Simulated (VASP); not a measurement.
# Ni (Fm-3m) in VASP: single point with PBE

Aim: the single point of Ni with PBE.

Program: VASP 6.6.1. These are calculated values, not measurements. Logs are shortened: lines on timing, memory, paths and dates and some standing lists are left out, and cuts for length are marked.

### 1 The cell of the first run

Symmetry: Fm-3m, No. 225, cubic system. The conventional cell has a = 3.528 Å, b = 3.528 Å, c = 3.528 Å, α = 90.00°, β = 90.00°, γ = 90.00°. Ni (site symmetry m-3m) has 12 Ni at 2.49 Å within 3.3 Å.

### 2 Single point, PBE, collinear spin, ferromagnetic start

INCAR

```
SYSTEM = Ni
  ALGO = Normal
  EDIFF = 1E-6
  ENCUT = 690
  GGA = PE
  GGA_COMPAT = .FALSE.
  ISIF = 2
  ISMEAR = -1
  ISPIN = 2
  LASPH = .TRUE.
  LCHARG = .FALSE.
  LMAXMIX = 4
  LORBIT = 11
  LREAL = .FALSE.
  LWAVE = .FALSE.
  MAGMOM = 2
  NBANDS = 19
  NELM = 200
  PREC = Accurate
  SIGMA = 5E-4
```

KPOINTS

```
k-points
0
G
  14 14 14
  0 0 0
```

POSCAR

```
Ni
1.0
    0.0000000000      1.7638000000      1.7638000000
    1.7638000000      0.0000000000      1.7638000000
    1.7638000000      1.7638000000      0.0000000000
Ni
1
Direct
    0.0000000000      0.0000000000      0.0000000000
```

Potentials or basis: VASP PAW PBE potentials, release 64 (Ni_sv_GW).

On the command line:

```sh
$ cat potpaw_PBE.64/Ni_sv_GW/POTCAR > POTCAR
$ mpirun -np 1 vasp_std > vasp.out
```

OUTCAR:

```text
SYSTEM = Ni
   EDIFF = 1E-6
   ENCUT = 690
   GGA = PE
   ISIF = 2
   ISMEAR = -1
   ISPIN = 2
   LASPH = .TRUE.
   LORBIT = 11
   LREAL = .FALSE.
   NELM = 200
   PREC = Accurate

 ion  position               nearest neighbor table
   1  0.000  0.000  0.000-

  LATTYP: Found a face centered cubic cell.
 ALAT       =     3.5276000000

  Lattice vectors:

 A1 = (   0.0000000000,   1.7638000000,   1.7638000000)
 A2 = (   1.7638000000,   0.0000000000,   1.7638000000)
 A3 = (   1.7638000000,   1.7638000000,   0.0000000000)

Analysis of symmetry for initial positions (statically):
=====================================================================
 Subroutine PRICEL returns:
 Original cell was already a primitive cell.

 Routine SETGRP: Setting up the symmetry group for a
 face centered cubic supercell.

 Subroutine GETGRP returns: Found 48 space group operations
 (whereof 48 operations were pure point group operations)
 out of a pool of 48 trial point group operations.

The static configuration has the point symmetry O_h .

Analysis of symmetry for dynamics (positions and initial velocities):
=====================================================================
 Subroutine PRICEL returns:
 Original cell was already a primitive cell.

 Routine SETGRP: Setting up the symmetry group for a
 face centered cubic supercell.

 Subroutine GETGRP returns: Found 48 space group operations
 (whereof 48 operations were pure point group operations)
 out of a pool of 48 trial point group operations.

The dynamic configuration has the point symmetry O_h .

Analysis of structural, dynamic, and magnetic symmetry:
=====================================================================
 Subroutine PRICEL returns:
 Original cell was already a primitive cell.

 Routine SETGRP: Setting up the symmetry group for a
 face centered cubic supercell.

 Subroutine GETGRP returns: Found 48 space group operations
 (whereof 48 operations were pure point group operations)
 out of a pool of 48 trial point group operations.

The overall configuration has the point symmetry O_h .

 Subroutine INISYM returns: Found 48 space group operations
 (whereof 48 operations are pure point group operations),
 and found     1 'primitive' translations

----------------------------------------------------------------------------------------

                                     Primitive cell

  volume of cell :      10.9743

[... 100 lines left out ...]
   EFERMI =   0.00;   METHOD = LEGACY
   ISMEAR =    -1;   SIGMA  =   0.00  broadening in eV -4-tet -1-fermi 0-gaus
   EFERMI_NEDOS =   21; number of points for ismear=-14 and -15
   IALGO  =     38    algorithm
   IMIX   =      4    mixing-type and parameters
     AMIX     =   0.40;   BMIX     =  1.00
     AMIX_MAG =   1.60;   BMIX_MAG =  1.00
  volume/ion in A,a.u.               =      10.97        74.06
  Fermi-wavevector in a.u.,A,eV,Ry     =   1.930662  3.648423 50.715133  3.727457
  Thomas-Fermi vector in A             =   2.962832
   LORBIT       =     11    0 simple, 1 ext, 2 COOP (PROOUT), +10 PAW based schemes
   GGA     = PE    functional components
   LHFCALC =     F    Hartree Fock is set to
   AEXX    =    0.0000 exact exchange contribution
   IVDW    =     0    specifies the selected vdW correction
   LEPSILON=     F    determine dielectric tensor
   LRPA    =     F    only Hartree local field effects (RPA)
 spin polarized calculation
  energy-cutoff  :      690.00
  volume of cell :       10.97
 maximum number of plane-waves:       465
 NGX is ok and might be reduce to    24

 number of electron      18.0000009 magnetization       0.6817667

 Free energy of the ion-electron system (eV)
  ---------------------------------------------------
  ext. energy  EPLUGINS =         0.00000000
  ---------------------------------------------------
  free energy    TOTEN  =        -6.41937600 eV

  energy without entropy =       -6.41937308  energy(sigma->0) =       -6.41937454

 E-fermi :   7.7811     XC(G=0): -13.8208

 val. band max:        7.7673826390   @ k =   0.3571   0.2143   0.0000
 cond. band min:       7.7821790730   @ k =  -0.3571   0.2143   0.0714
 fundamental gap:      0.0147964340
 Fermi energy:         7.7811031919

 spin component 1

 k-point     1 :       0.0000    0.0000    0.0000
  band No.  band energies     occupation
      1     -95.9609      1.00000
      2     -56.2190      1.00000
      3     -56.2190      1.00000
      4     -56.2190      1.00000
      5      -1.3071      1.00000
      6       5.2766      1.00000
[... 517 lines left out ...]
     18      44.8260      0.00000
     19      48.8811      0.00000

 [... further k-points ...]

 spin component 2

 k-point     1 :       0.0000    0.0000    0.0000
  band No.  band energies     occupation
      1     -95.0480      1.00000
      2     -55.3269      1.00000
      3     -55.3269      1.00000
      4     -55.3269      1.00000
      5      -1.3532      1.00000
      6       6.1055      1.00000
[... 517 lines left out ...]
     18      44.8213      0.00000
     19      49.0070      0.00000

 [... further k-points ...]

------------------------ aborting loop because EDIFF is reached ----------------------------------------

  FORCE on cell =-STRESS in cart. coord.  units (eV):
  Direction    XX          YY          ZZ          XY          YZ          ZX
  --------------------------------------------------------------------------------------
  -------------------------------------------------------------------------------------
  Total       -0.1387297     -0.1387297     -0.1387297      0.0000000     -0.0000000     -0.0000000
  in kB      -20.2535850    -20.2535850    -20.2535850      0.0000000     -0.0000000     -0.0000000
  external PRESSURE =     -20.2535850 kB  Pullay stress =       0.0000000 kB

 VOLUME and BASIS-vectors are now :
 -----------------------------------------------------------------------------
  energy-cutoff  :      690.00
  volume of cell :       10.97
      direct lattice vectors                 reciprocal lattice vectors
     0.000000000  1.763800000  1.763800000    -0.283478852  0.283478852  0.283478852
     1.763800000  0.000000000  1.763800000     0.283478852 -0.283478852  0.283478852
     1.763800000  1.763800000  0.000000000     0.283478852  0.283478852 -0.283478852

 POSITION                                       TOTAL-FORCE (eV/Angst)
 -----------------------------------------------------------------------------------
      0.00000      0.00000      0.00000         0.000000      0.000000      0.000000
 -----------------------------------------------------------------------------------
    total drift:                               -0.000000      0.000000      0.000000

  FREE ENERGIE OF THE ION-ELECTRON SYSTEM (eV)
  ---------------------------------------------------
  free  energy   TOTEN  =        -6.4193760014 eV

  energy  without entropy=       -6.4193730789  energy(sigma->0) =       -6.41937454

 total charge

# of ion       s       p       d       f       tot
--------------------------------------------------
    1        2.239   6.289   7.803   0.005  16.336

 magnetization (x)

# of ion       s       p       d       f       tot
--------------------------------------------------
    1       -0.001  -0.017   0.746  -0.000   0.727
```

OSZICAR:

```text
N       E                     dE             d eps       ncg     rms          rms(c)
DAV:   1     0.192349235350E+03    0.19235E+03   -0.10449E+04 11117   0.405E+03
DAV:   2    -0.292082769502E+00   -0.19264E+03   -0.18014E+03 12159   0.829E+02
DAV:   3    -0.873791509577E+01   -0.84458E+01   -0.83618E+01 12536   0.225E+02
DAV:   4    -0.885812373690E+01   -0.12021E+00   -0.12017E+00 12573   0.149E+01
DAV:   5    -0.886003475425E+01   -0.19110E-02   -0.19109E-02 12007   0.141E+00    0.156E+01
DAV:   6    -0.790639335234E+01    0.95364E+00   -0.10575E+01  9082   0.301E+02    0.108E+01
DAV:   7    -0.648055367784E+01    0.14258E+01   -0.42226E+00  9202   0.156E+02    0.251E+00
DAV:   8    -0.642655979160E+01    0.53994E-01   -0.47749E-02 13518   0.850E+00    0.928E-01
DAV:   9    -0.641883998210E+01    0.77198E-02   -0.60818E-03 13537   0.393E+00    0.211E-01
DAV:  10    -0.641932193948E+01   -0.48196E-03   -0.20980E-04 13369   0.676E-01    0.938E-02
DAV:  11    -0.641937266124E+01   -0.50722E-04   -0.27807E-05 12373   0.356E-01    0.324E-02
DAV:  12    -0.641937499619E+01   -0.23349E-05   -0.85775E-06 12314   0.677E-02    0.164E-02
DAV:  13    -0.641937611915E+01   -0.11230E-05   -0.21144E-07  5663   0.332E-02    0.184E-03
DAV:  14    -0.641937600144E+01    0.11772E-06   -0.10295E-07  5439   0.187E-02
   1 F= -.64193760E+01 E0= -.64193745E+01  d E =-.292253E-05  mag=     0.6814
```

stdout:

```text
POSCAR found type information on POSCAR Ni
 POSCAR found :  1 types and       1 ions
 scaLAPACK will be used
 LDA part: xc-table for (Slater+PW92), standard interpolation
 POSCAR, INCAR and KPOINTS ok, starting setup
 FFT: planning ... GRIDC
 FFT: planning ... GRID_SOFT
 FFT: planning ... GRID
 WAVECAR not read
 entering main loop
```

It took 43 s on 1 thread of Intel Xeon Platinum 8488C (Sapphire Rapids), shared host; peak memory 0.2 GiB.

Results:

```
Free energy                                           : -6.4194 eV
Pressure                                              : -2.0 GPa
Net moment                                            : 0.68 μB per cell
Site moments                                          : Ni +0.73 μB
Valence electrons inside the program's atomic spheres : Ni 16.34
```

Levels at points of the mesh, in eV from the Fermi level:
Spin up:
| k point | band 7 | band 8 | band 9 | band 10 | band 11 | band 12 |
| --- | --- | --- | --- | --- | --- | --- |
| (0.00, 0.00, 0.00) | -2.50 | -2.50 | -1.32 | -1.32 | 23.38 | 27.25 |
| (0.50, 0.00, 0.00) | -2.48 | -0.68 | -0.68 | -0.39 | 5.49 | 21.92 |
| (0.50, 0.50, 0.00) | -0.61 | -0.56 | -0.56 | 2.32 | 9.04 | 14.61 |
Spin down:
```csv
k point,band 5,band 6,band 7,band 8,band 9,band 10,band 11,band 12,band 13,band 14
"(0.00, 0.00, 0.00)",-9.13,-1.68,-1.68,-1.68,-0.68,-0.68,23.19,27.23,27.23,27.23
"(0.50, 0.00, 0.00)",-4.44,-1.80,-1.80,-0.47,0.16,0.16,5.96,21.75,24.45,24.45
"(0.50, 0.50, 0.00)",-4.32,-3.58,0.06,0.40,0.40,2.27,9.31,14.61,14.61,19.58
```
